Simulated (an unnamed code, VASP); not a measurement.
**Two plane-wave programs on Lu**

```xyz
1
Lattice="3.2572 0.0000 0.0000 0.0000 3.2572 0.0000 0.0000 0.0000 3.2572" Properties=species:S:1:pos:R:3 pbc="T T T"
Lu    0.0000    0.0000    0.0000
```

Alike in both runs: task single point; functional r2SCAN; k mesh 11 × 11 × 11; occupations fermi-dirac, width 0.1 eV; no spin polarisation.

```csv
,VASP,unnamed code
version,VASP 6.6.1,unnamed code
potentials or method,"VASP PAW PBE potentials, release 64 (Lu)","plane waves (500 eV) with PAW, scalar-relativistic"
plane-wave cutoff (eV),520,500
valence electrons in the cell,25,25
```

```csv
,VASP,unnamed code,unnamed code less VASP
pressure (GPa),-1.8,-2.0,-0.26
```

VASP's potentials were made for PBE, not for r2SCAN.

Spin-orbit coupling is off throughout.

How long it took:

- unnamed code: 11 s of wall time on 1 thread of an Intel Xeon Platinum 8259CL (Skylake/Cascade Lake), started by `dft run input.yaml --threads 1 --pin off --max-ram 3584MiB --backend cpu --events-out ev --progress --plain --runs-dir out`.

Each run was timed once on a shared host, so it is rough. A run may also have computed things that aren't shown. The unnamed code was a development build.
